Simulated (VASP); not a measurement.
Here is a VASP 6.6.1 calculation.

The input INCAR:

```
  PREC = Accurate
  ENCUT = 520
  EDIFF = 1E-6
  ISMEAR = 0
  SIGMA = 0.02
  LREAL = False
  LASPH = True
  NELM = 60
  ALGO = Normal
  ISIF = 2
  LWAVE = False
  LCHARG = False
  GGA = PS
  NBANDS = 45
```

The input KPOINTS:

```
Automatic mesh
0
Gamma
  6 6 6
```

POSCAR

```
Si3N4
1.0
   -3.1616531863      3.1616531863      3.1616531863
    3.1616531863     -3.1616531863      3.1616531863
    3.1616531863      3.1616531863     -3.1616531863
Si N
6 8
Direct
    0.2500000000      0.1250000000      0.8750000000
    0.8750000000      0.2500000000      0.1250000000
    0.7500000000      0.3750000000      0.6250000000
    0.6250000000      0.7500000000      0.3750000000
    0.1250000000      0.8750000000      0.2500000000
    0.3750000000      0.6250000000      0.7500000000
    0.5548825153      0.5548825153      0.5548825153
    0.4451174847      0.5000000000      0.0000000000
    0.5000000000      0.0000000000      0.9451174847
    0.0000000000      0.4451174847      0.5000000000
    0.9451174847      0.5000000000      0.0000000000
    0.0548825153      0.0548825153      0.0548825153
    0.0000000000      0.9451174847      0.5000000000
    0.5000000000      0.0000000000      0.4451174847
```

Potentials or basis: VASP PAW PBE potentials, release 64 (Si, N).

The run is started by

```console
$ cat potpaw_PBE.64/Si/POTCAR potpaw_PBE.64/N/POTCAR > POTCAR
$ mpirun -np 1 vasp_std > vasp.out
```

(1) Estimate the pressure.

(2) Estimate the band gap on the k mesh.

## Answers

(1) 18.1 GPa.

(2) 4.05 eV (least direct gap 4.28 eV).

Caveat: the cell stands under pressure; the PAW data sets were made with another functional, which shifts forces and pressure a little.

The PBEsol single point behind this (14 atoms in its input) needed 59 s on one MPI rank of AMD EPYC 9R45 (Zen 5). The host was shared, so the time is rough.
